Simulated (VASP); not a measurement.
Here is a VASP 6.6.1 calculation.

Contents of POSCAR:

```
CdS
1.0
    0.0000000000      2.9392148400      2.9392148400
    2.9083530842      0.0000000000      2.9392148400
    2.9083530842      2.9392148400      0.0000000000
Cd S
1 1
Direct
    0.0000000000      0.0000000000      0.0000000000
    0.2500000000      0.2500000000      0.2500000000
```

File INCAR.step1:

```
PREC     = Accurate       # precision mode
ENCUT    = 520            # plane-wave cutoff, eV
EDIFF    = 1E-5           # SCF threshold, eV
ISMEAR   = 0              # smearing method
SIGMA    = 0.01           # smearing width, eV
LREAL    = False          # projectors in reciprocal space
LASPH    = True           # aspherical terms in the spheres
NELM     = 60             # most SCF steps
ALGO     = Normal         # electronic algorithm
ISIF     = 2              # what is computed and relaxed
LWAVE    = True           # write WAVECAR
LCHARG   = False          # write CHGCAR
NBANDS   = 16             # bands
GGA      = PE             # functional
KPAR     = 4
```

The input INCAR.step2:

```
PREC     = Accurate       # precision mode
ENCUT    = 520            # plane-wave cutoff, eV
EDIFF    = 1E-7           # SCF threshold, eV
ISMEAR   = 0              # smearing method
SIGMA    = 0.01           # smearing width, eV
LREAL    = False          # projectors in reciprocal space
LASPH    = True           # aspherical terms in the spheres
NELM     = 60             # most SCF steps
ALGO     = Normal         # electronic algorithm
ISIF     = 2              # what is computed and relaxed
LWAVE    = False          # write WAVECAR
LCHARG   = False          # write CHGCAR
GGA      = PE             # functional
LHFCALC  = True           # exact exchange
HFSCREEN = 0.2079         # screening, 1/A
PRECFOCK = Normal       
NBANDS   = 16             # bands
ISTART   = 1            
KPAR     = 4
```

Contents of KPOINTS:

```
Automatic mesh
0
Gamma
  6 6 6
```

Potentials or basis: VASP PAW PBE potentials, release 64 (Cd, S).

The run is started by

```sh
$ cat potpaw_PBE.64/Cd/POTCAR potpaw_PBE.64/S/POTCAR > POTCAR
$ cp INCAR.step1 INCAR
$ mpirun -np 4 vasp_std > vasp.out
$ cp INCAR.step2 INCAR
$ mpirun -np 4 vasp_std > vasp.out
```

(1) Predict the pressure.

(2) What does it give for the band gap on the k mesh?

Results:

(1) 1.2 GPa.

(2) 2.12 eV.

Caveat: the cell differs from its parent crystal (uniaxial x strain -1.1%); the structure was generated, so it needn't be the stable form of CdS; the PAW data sets were made with another functional, which shifts forces and pressure a little.

Time and hardware: the HSE06 single point behind this (2 atoms in its input) took 36 min (wall time) on 4 MPI ranks of virtual AMD Turin. The host was shared, so the time is rough.
